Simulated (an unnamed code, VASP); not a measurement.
# One calculation of CaO, two programs

INCAR

```
SYSTEM = CaO
ALGO = Normal
EDIFF = 1E-8
ENCUT = 520
GGA = PE
ISIF = 2
ISMEAR = -1
LASPH = .True.
LCHARG = .False.
LEFG = .True.
LREAL = .False.
LWAVE = .False.
NBANDS = 15
NELM = 60
PREC = Accurate
SIGMA = 0.03
```

File KPOINTS:

```
k-points
0
Gamma
  9 9 9
  0 0 0
```

The input POSCAR:

```
CaO
1.0
   -0.0979600000      2.4000200000      2.4000200000
    2.4000200000     -0.0979600000      2.4000200000
    2.4000200000      2.4000200000     -0.0979600000
Ca O
1 1
Direct
    0.0000000000      0.0000000000      0.0000000000
    0.5000000000      0.5000000000      0.5000000000
```

Input for the unnamed code:

```yaml
crystal:
  lattice:
    - [-0.09796, 2.40002, 2.40002]
    - [2.40002, -0.09796, 2.40002]
    - [2.40002, 2.40002, -0.09796]
  atoms:
    - { symbol: Ca, position: [0.0, 0.0, 0.0] }
    - { symbol: O, position: [0.5, 0.5, 0.5] }
kpoints:
  mp_grid: { grid: [9, 9, 9] }
scf:
  occupations: { method: fermi_dirac, width: 0.03 }
hamiltonian:
  xc: pbe
  pseudopotentials: { kind: all_electron, datasets: crystal }
output:
  forces: true
  stress: true
  eigenvalues: true
  efg: { contact_densities: true }
```

Change from the starting cell: equal xy, yz and zx shear strains of -4 %, crystal datasets.

Alike in both runs: task electric field gradients; functional PBE; k mesh 9 × 9 × 9; occupations fermi-dirac, width 0.03 eV; no spin polarisation.

|  | VASP | unnamed code |
| --- | --- | --- |
| version | VASP 6.6.1 | unnamed code |
| potentials or method | VASP PAW PBE potentials, release 64 (Ca_sv, O), cutoff 520 eV | all-electron PAW with datasets made for the crystal, scalar-relativistic |

|  | VASP | unnamed code | unnamed code less VASP |
| --- | --- | --- | --- |
| gap on the k mesh at the Fermi level (eV) | 3.55 | 3.56 | +0.013 |
| pressure (GPa) | -3.5 | -4.0 | -0.45 |
| traceless stress, the component that is largest in VASP (GPa) | 2.68 | 2.69 | +0.015 |
| size of Vzz on the site where it differs most (V/Å²) | 10.8 | 11.0 | +0.20 |

The unnamed code ran all-electron here, and VASP with PAW potentials.

Time and hardware:

- unnamed code: 7.4 s of wall time on 1 thread of an Arm Neoverse V1, started by `dft run input.yaml --threads 1 --pin off --max-ram 2048MiB --backend cpu --events-out ev --progress --plain --runs-dir out`.

Each time is that of a single run on a shared host, so it is rough. A time includes anything else that the run computed. The unnamed code was a development build. These times show the scale of the cost.
